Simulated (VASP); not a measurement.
In3GaN4: single point with PBEsol

Crystal: In3GaN4.

```
In Ga N
1.0
     3.49288    0.00000    0.00000
    -1.74644    3.02492    0.00000
     0.00000    0.00000   11.35486
In Ga N
3 1 4
Direct
  0.00000 0.00000 0.74955
  0.33333 0.66667 0.00844
  0.33333 0.66667 0.49052
  0.00000 0.00000 0.24674
  0.00000 0.00000 0.07472
  0.00000 0.00000 0.55810
  0.33333 0.66667 0.29641
  0.33333 0.66667 0.81631
```

```json
{
 "Program": "VASP 6.6.1",
 "Task": "single point",
 "Functional": "PBEsol",
 "Potentials or basis": "VASP PAW PBE potentials, release 64 (In_d, Ga_d, N)",
 "Cutoff": "600 eV",
 "k mesh": "6 × 6 × 2",
 "Occupations": "gaussian, width 0.1 eV",
 "Spin": "collinear spin, ferromagnetic start",
 "Starting moments": "[0.0, 0.0, 0.0, 0.0, 1.0, 1.0, 1.0, 1.0] μB",
 "Dipole correction": "no",
 "Further INCAR settings": "ALGO = Normal; EDIFF = 1e-06; NBANDS = 50"
}
```

The pressure is -4.8 GPa and the largest force is 0.076 eV/Å. The band gap on the k mesh is zero (filled and empty bands touch), the net moment is 0.00 μB per cell and the valence electrons inside the program's atomic spheres are In 11.54; Ga 11.61; N 3.65, 3.62, 3.57 (each value once).

Forces in eV/Å, atoms in the order of the input:
```
In   0.000  0.000  0.002
In   0.000  0.000  0.050
In   0.000  0.000 -0.009
Ga   0.000  0.000 -0.076
N    0.000  0.000  0.010
N    0.000  0.000 -0.051
N    0.000  0.000  0.021
N    0.000  0.000  0.053
```

Stress tensor (GPa, compression positive):
```
-4.85  0.00  0.00
 0.00 -4.85  0.00
 0.00  0.00 -4.71
```

Levels at points of the mesh, in eV from the Fermi level:
Spin up:
| k point | band 32 | band 33 | band 34 | band 35 | band 36 | band 37 | band 38 | band 39 | band 40 | band 41 |
| --- | --- | --- | --- | --- | --- | --- | --- | --- | --- | --- |
| (0.00, 0.00, 0.00) | -0.40 | -0.40 | -0.21 | -0.18 | -0.02 | -0.02 | 2.15 | 2.51 | 2.87 | 6.49 |
| (0.50, 0.00, 0.00) | -1.80 | -1.75 | -1.56 | -1.52 | -0.87 | 3.11 | 3.36 | 3.78 | 4.39 | 5.00 |
| (0.00, 0.00, 0.50) | -0.67 | -0.23 | -0.23 | -0.09 | -0.09 | 1.23 | 1.32 | 2.53 | 3.01 | 6.30 |
| (0.50, 0.00, 0.50) | -2.02 | -1.61 | -1.35 | -1.17 | -1.06 | 2.97 | 3.21 | 3.93 | 4.37 | 5.57 |
Spin down:
```csv
k point,band 33,band 34,band 35,band 36,band 37,band 38,band 39,band 40
"(0.00, 0.00, 0.00)",-0.40,-0.21,-0.18,-0.02,-0.02,2.15,2.51,2.87
"(0.50, 0.00, 0.00)",-1.75,-1.56,-1.52,-0.87,3.11,3.36,3.78,4.39
"(0.00, 0.00, 0.50)",-0.23,-0.23,-0.09,-0.09,1.23,1.32,2.53,3.01
"(0.50, 0.00, 0.50)",-1.61,-1.35,-1.17,-1.06,2.97,3.21,3.93,4.37
```

Run time: 5.4 min on 1 thread of Oxide Virtual Turin-like Processor (shared host), peak memory 0.37 GiB.

Caveat: the cell stands under tension; semilocal functionals underestimate gaps, and a narrow one can read as zero; the PAW data sets were made with another functional, which shifts forces and pressure a little; spin-orbit coupling is left out, which moves the levels of the heavy elements.
